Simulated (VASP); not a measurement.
A run of VASP 6.6.1:

INCAR

```
SYSTEM = BaTiO3
  PREC = Accurate
  ENCUT = 520
  EDIFF = 1E-7
  ISMEAR = 0
  SIGMA = 0.02
  LREAL = .FALSE.
  LASPH = .TRUE.
  NELM = 100
  ALGO = Normal
  ISIF = 2
  LWAVE = .FALSE.
  LCHARG = .FALSE.
  GGA = PS
  NBANDS = 28
```

Contents of KPOINTS:

```
Automatic mesh
0
G
  14 14 14
  0 0 0
```

POSCAR

```
BaTiO3
1.0
    3.9698263334      0.0000000000      0.0000000000
    0.0000000000      3.9698263334      0.0000000000
    0.0000000000      0.0000000000      3.9698263334
Ba Ti O
1 1 3
Direct
    0.0000000000      0.0000000000      0.0000000000
    0.5000000000      0.5000000000      0.5000000000
    0.5000000000      0.5000000000      0.0000000000
    0.5000000000      0.0000000000      0.5000000000
    0.0000000000      0.5000000000      0.5000000000
```

Potentials or basis: VASP PAW PBE potentials, release 64 (Ba_sv, Ti_sv, O).

The run is started by

```console
$ cat potpaw_PBE.64/Ba_sv/POTCAR potpaw_PBE.64/Ti_sv/POTCAR potpaw_PBE.64/O/POTCAR > POTCAR
$ mpirun -np 1 vasp_std > vasp.out
```

Hardware: 1 thread of Intel(R) Xeon(R) Platinum 8259CL CPU @ 2.50GHz (Skylake/Cascade Lake), on a shared host.

Q: How long does it take, and how much memory?

A: It took 3.3 min on 1 thread of Intel(R) Xeon(R) Platinum 8259CL CPU @ 2.50GHz (Skylake/Cascade Lake), with other jobs on the host, peak memory 0.32 GiB. Counts: scf iterations 17, k points 120.
